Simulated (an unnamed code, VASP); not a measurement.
**ZnS3: VASP beside the unnamed code**

The input INCAR:

```
PREC = Accurate ; ENCUT = 600
EDIFF = 1E-6 ; ISMEAR = 0
SIGMA = 0.1 ; LREAL = F
LASPH = T ; NELM = 60
ALGO = Normal ; ISIF = 3
LWAVE = F ; LCHARG = F
GGA = PE ; IBRION = 2
NSW = 100 ; EDIFFG = -0.01
```

File KPOINTS:

```
Automatic mesh
0
Gamma
  10 10 16
```

The input POSCAR:

```
ZnS3
1.0
    4.8535660495      0.0000000000      0.0000000000
    0.0000000000      4.8535660495      0.0000000000
    0.0000000000      0.0000000000      2.7669223898
Zn S
1 3
Direct
    0.0000000000      0.0000000000      0.0000000000
    0.5000000000      0.5000000000      0.0000000000
    0.0000000000      0.5000000000      0.5000000000
    0.5000000000      0.0000000000      0.5000000000
```

Input for the unnamed code:

```yaml
crystal:
  lattice:
    - [4.8535660495, 0.0, 0.0]
    - [0.0, 4.8535660495, 0.0]
    - [0.0, 0.0, 2.7669223898]
  atoms:
    - { symbol: Zn, position: [0.0, 0.0, 0.0] }
    - { symbol: S, position: [0.5, 0.5, 0.0] }
    - { symbol: S, position: [0.0, 0.5, 0.5] }
    - { symbol: S, position: [0.5, 0.0, 0.5] }
basis:
  ecutwfc: 420
kpoints:
  mp_grid: { grid: [10, 10, 16] }
hamiltonian:
  xc: pbe
scf:
  occupations: { method: gaussian, width: 0.1 }
output:
  forces: true
  stress: true
  eigenvalues: true
relax:
  adjacent_minimum: "off"
  f_tol: 0.01
  max_steps: 80
  cell: { stress_tol: 0.05 }
```

Change from the starting cell: species swapped into the Zr3Ag type (P4/mmm, No. 123).

Alike in both runs: task relaxation of cell and atoms; functional PBE; k mesh 10 × 10 × 16; occupations gaussian, width 0.1 eV; no spin polarisation.

```csv
,VASP,unnamed code
version,VASP 6.6.1,unnamed code
potentials or method,"VASP PAW PBE potentials, release 64 (Zn, S)","scalar-relativistic, plane waves, PAW"
plane-wave cutoff (eV),600,420
valence electrons in the cell,30,30
```

|  | VASP | unnamed code | unnamed code less VASP |
| --- | --- | --- | --- |
| gap on the k mesh at the Fermi level, each at its own relaxed structure (eV) | none | none | - |
| relaxed volume (Å³/atom) | 16.08 | 16.08 | -0.007 |
| relaxed length of the cell vector where the two differ most in proportion (Å) | 4.529 | 4.528 | -0.0009 |

A gap of «none» marks a metal or a gap that the smearing closes.

Cost of the runs:

- unnamed code: 149 s of wall time on 1 thread of an Intel Xeon at 2.7 GHz, started by `dft run input.yaml --threads 1 --pin off --max-ram 2560MiB --backend cpu --events-out ev --progress --plain --runs-dir out`.

Each time is that of a single run on a host shared with other jobs, which can slow it. The unnamed code's time covers its whole relaxation, of 9 steps. The unnamed code was a development build.
